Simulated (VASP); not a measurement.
Set up this calculation in VASP 6.6.1, as the native input.

| Property | Result |
| --- | --- |
| Task | single point |
| Functional | LDA |
| Potentials or basis | VASP PAW LDA potentials, release 64 (Al) |
| Cutoff | 500 eV |
| k mesh | 19 × 19 × 19 |
| Occupations | methfessel-paxton, width 0.001 eV |
| Spin | no spin polarisation |
| Dipole correction | no |
| Further INCAR settings | ALGO = Normal; EDIFF = 1e-06; NBANDS = 8 |

The structure of Al lies in POSCAR:

```
Al
1.0
   -1.6176214535      1.6176214535      1.6176214535
    1.6176214535     -1.6176214535      1.6176214535
    1.6176214535      1.6176214535     -1.6176214535
Al
1
Direct
    0.0000000000      0.0000000000      0.0000000000
```

This isn't the form of Al at room conditions, which is fcc.

These files were run (other wordings do the same):

INCAR

```
SYSTEM = Al
PREC     = Accurate       ! precision mode
ENCUT    = 500            ! plane-wave cutoff, eV
EDIFF    = 1E-6           ! SCF threshold, eV
ISMEAR   = 1              ! smearing method
SIGMA    = 0.001          ! smearing width, eV
LREAL    = .FALSE.        ! projectors in reciprocal space
LASPH    = .TRUE.         ! aspherical terms in the spheres
NELM     = 120            ! most SCF steps
ALGO     = Normal         ! electronic algorithm
ISIF     = 2              ! what is computed and relaxed
LWAVE    = .FALSE.        ! write WAVECAR
LCHARG   = .TRUE.         ! write CHGCAR
LELF     = .TRUE.         ! ELF
LVHAR    = .TRUE.       
NBANDS   = 8              ! bands
GGA_COMPAT= .FALSE.
```

KPOINTS

```
Automatic mesh
0
G
  19 19 19
  0 0 0
```

Potentials or basis: VASP PAW LDA potentials, release 64 (Al).

Command:

```bash
$ cat potpaw_LDA.64/Al/POTCAR > POTCAR
$ mpirun -np 1 vasp_std > vasp.out
```

Results of the run:

- Pressure: -2.9 GPa
- Band gap on the k mesh: zero (an odd number of electrons rules out a gap without spin polarisation)

Run time: 19 s on 1 thread of Intel Xeon 8259CL, with other jobs on the host, peak memory 0.13 GiB.
